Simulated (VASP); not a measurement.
Wanted: the native input for a VASP 6.6.1 run.

- Task: relaxation of cell and atoms
- Functional: PBE
- Potentials or basis: VASP PAW PBE potentials, release 64 (Ti_sv, Ru_pv)
- Cutoff: 500 eV
- k mesh: 5 × 5 × 5
- Occupations: gaussian, width 0.2 eV
- Spin: no spin polarisation
- Dipole correction: no
- Further INCAR settings: ALGO = Normal; EDIFF = 1e-07; IBRION = 2; EDIFFG = -0.08; NSW = 36; ISIF = 3

The structure of Ti4Ru lies in POSCAR:

```
Ti4Ru
1.0
   -2.5822534100      2.5822534100      2.5822534100
    2.5822534100     -2.5822534100      2.5822534100
    2.5822534100      2.5822534100     -2.5822534100
Ti Ru
4 1
Direct
    0.0000000000      0.0000000000      0.5000000000
    0.0000000000      0.5000000000      0.0000000000
    0.5000000000      0.0000000000      0.0000000000
    0.5000000000      0.5000000000      0.5000000000
    0.0000000000      0.0000000000      0.0000000000
```

The cell was generated, and may not be a known phase.

These files were run (other wordings do the same):

INCAR

```
PREC = Accurate
ENCUT = 500
EDIFF = 1E-7
ISMEAR = 0
SIGMA = 0.2
LREAL = F
LASPH = T
NELM = 120
ALGO = Normal
ISIF = 3
LWAVE = F
LCHARG = F
GGA = PE
IBRION = 2
NSW = 36
EDIFFG = -0.08
GGA_COMPAT = F
NELMIN = 4
```

KPOINTS

```
Automatic mesh
0
Gamma
  5 5 5
```

Potentials or basis: VASP PAW PBE potentials, release 64 (Ti_sv, Ru_pv).

Command:

```console
$ cat potpaw_PBE.64/Ti_sv/POTCAR potpaw_PBE.64/Ru_pv/POTCAR > POTCAR
$ mpirun -np 1 vasp_std > vasp.out
```

Results of the run:

```
Relaxed volume                        : 19.66 Å³/atom
Relaxed cell                          : a = 5.036 Å, b = 5.036 Å, c = 5.036 Å, α = 109.47°, β = 109.47°, γ = 109.47°
Space group after relaxing (to 0.1 Å) : Im-3m (No. 229)
Energy gained by relaxing             : 1006.1 meV/atom
Ionic steps                           : 5
Pressure after relaxing               : 0.0 GPa
Band gap on the k mesh                : zero (bands 31 and 32 overlap by 1.18 eV)
```

Caveat: the volume moved by over 15 % at a fixed basis, so the end points are rough.

It took 3 min on 1 thread of Intel Xeon 8481C, with other jobs on the host, peak memory 0.22 GiB.
